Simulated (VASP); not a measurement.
Here is a VASP 6.6.1 calculation.

The input INCAR:

```
PREC = Accurate
ENCUT = 600
EDIFF = 1E-6
ISMEAR = 0
SIGMA = 0.02
LREAL = F
LASPH = T
NELM = 60
ALGO = Normal
ISIF = 3
LWAVE = F
LCHARG = F
GGA = PE
IBRION = 2
NSW = 100
EDIFFG = -0.01
```

The input KPOINTS:

```
Automatic mesh
0
Gamma
  6 6 6
```

Contents of POSCAR:

```
BeH2
1.0
    4.3733565428      0.0000000000      0.0000000000
   -2.1866782714      3.7874378658      0.0000000000
    0.0000000000      0.0000000000      4.7178058188
Be H
3 6
Direct
    0.0000000000      0.5000000000      0.3333333333
    0.5000000000      0.5000000000      0.6666666667
    0.5000000000      0.0000000000      0.0000000000
    0.8079834938      0.6159669877      0.5000000000
    0.1920165062      0.3840330123      0.5000000000
    0.8079834938      0.1920165062      0.1666666667
    0.1920165062      0.8079834938      0.1666666667
    0.3840330123      0.1920165062      0.8333333333
    0.6159669877      0.8079834938      0.8333333333
```

Potentials or basis: VASP PAW PBE potentials, release 64 (Be, H).

Launch:

```console
$ cat potpaw_PBE.64/Be/POTCAR potpaw_PBE.64/H/POTCAR > POTCAR
$ mpirun -np 1 vasp_std > vasp.out
```

(1) What does it give for the band gap on the k mesh?

Answers

(1) 6.00 eV (least direct gap 6.59 eV).

Caveat: the relaxation stopped at its first step, so nothing moved.

Run time: the PBE cell relaxation behind this (9 atoms in its input) took 21 s on one MPI rank of Intel Xeon Platinum 8375C (Ice Lake). The host was shared, so the time is rough.
